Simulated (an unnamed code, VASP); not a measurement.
**Pt in VASP and in the unnamed code**

```
CELL_PARAMETERS angstrom
-1.58422 1.58422 1.60798
1.58422 -1.58422 1.60798
1.58422 1.58422 -1.60798
ATOMIC_POSITIONS crystal
Pt 0.00000 0.00000 0.00000
```

Change from the starting cell: strain +0.000 along x and y, +0.015 along z, atoms carried along.

Alike in both runs: task single point; functional r2SCAN; k mesh 22 × 22 × 22; occupations gaussian, width 0.15 eV; no spin polarisation.

|  | VASP | unnamed code |
| --- | --- | --- |
| version | VASP 6.6.1 | unnamed code |
| potentials or method | VASP PAW PBE potentials, release 64 (Pt) | scalar-relativistic, plane waves, PAW |
| plane-wave cutoff (eV) | 520 | 500 |
| valence electrons in the cell | 10 | 18 |

|  | VASP | unnamed code | unnamed code less VASP |
| --- | --- | --- | --- |
| gap on the k mesh at the Fermi level (eV) | none | none | - |
| pressure (GPa) | -9.2 | -9.7 | -0.48 |
| traceless stress, the component that is largest in VASP (GPa) | 0.82 | 0.81 | -0.009 |

VASP's potentials were made for PBE, not for r2SCAN. A gap of «none» marks a metal or a gap that the smearing closes. With one functional, cell and mesh, what is left measures potentials, basis and numerics. VASP's potentials hold 10 valence electrons a cell and the unnamed code's 18, so a difference there can come from the potentials and not from the codes.

Spin-orbit coupling is off throughout.

Run times:

|  | VASP | unnamed code |
| --- | --- | --- |
| wall time | not given | 50 s |
| run on | 1 core | 1 thread |
| processor | Intel Xeon 8259CL | Intel Xeon at 2.5 GHz (Skylake/Cascade Lake) |
| launch command | `mpirun -np 1 vasp_std > vasp.out` | `dft run input.yaml --threads 1 --pin off --max-ram 2560MiB --backend cpu --events-out ev --progress --plain --runs-dir out` |

Each time is that of a single run on a host shared with other jobs, which can slow it. A run may also have computed things that aren't shown. The unnamed code was a development build. These times show the scale of the cost.
